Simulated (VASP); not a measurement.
Write the native input for VASP 6.6.1 that does the following.

| Item | Value |
| --- | --- |
| Task | single point |
| Functional | PBEsol |
| Potentials or basis | VASP PAW PBE potentials, release 64 (Li_sv) |
| Cutoff | 750 eV |
| k mesh | 18 × 18 × 18 |
| Occupations | gaussian, width 0.1 eV |
| Spin | no spin polarisation |
| Dipole correction | no |
| Further INCAR settings | ALGO = Normal; EDIFF = 1e-06; NBANDS = 8 |

The structure of Li lies in POSCAR:

```
Li
1.0
    0.0000000000      1.8367007382      1.8367007382
    1.8367007382      0.0000000000      1.8367007382
    1.8367007382      1.8367007382      0.0000000000
Li
1
Direct
    0.0000000000      0.0000000000      0.0000000000
```

This isn't the form of Li at room conditions, which is bcc.

These files were run (other wordings do the same):

INCAR

```
SYSTEM = Li
PREC = Accurate ; ENCUT = 750
EDIFF = 1E-6 ; ISMEAR = 0
SIGMA = 0.1 ; LREAL = .False.
LASPH = .True. ; NELM = 120
ALGO = Normal ; ISIF = 2
LWAVE = .False. ; LCHARG = .False.
GGA = PS ; NBANDS = 8
GGA_COMPAT = .False.
```

KPOINTS

```
regular mesh
0
Gamma
  18 18 18
  0 0 0
```

Potentials or basis: VASP PAW PBE potentials, release 64 (Li_sv).

Command:

```sh
$ cat potpaw_PBE.64/Li_sv/POTCAR > POTCAR
$ mpirun -np 1 vasp_std > vasp.out
```

Results of the run:

```yaml
Pressure: 14.7 GPa
Band_gap_on_the_k_mesh: zero (an odd number of electrons rules out a gap without spin polarisation)
```

Caveat: the cell stands under pressure; the PAW data sets were made with another functional, which shifts forces and pressure a little.

Wall time 16 s on 1 thread of Intel Xeon 8481C, with other jobs on the host, peak memory 0.14 GiB.
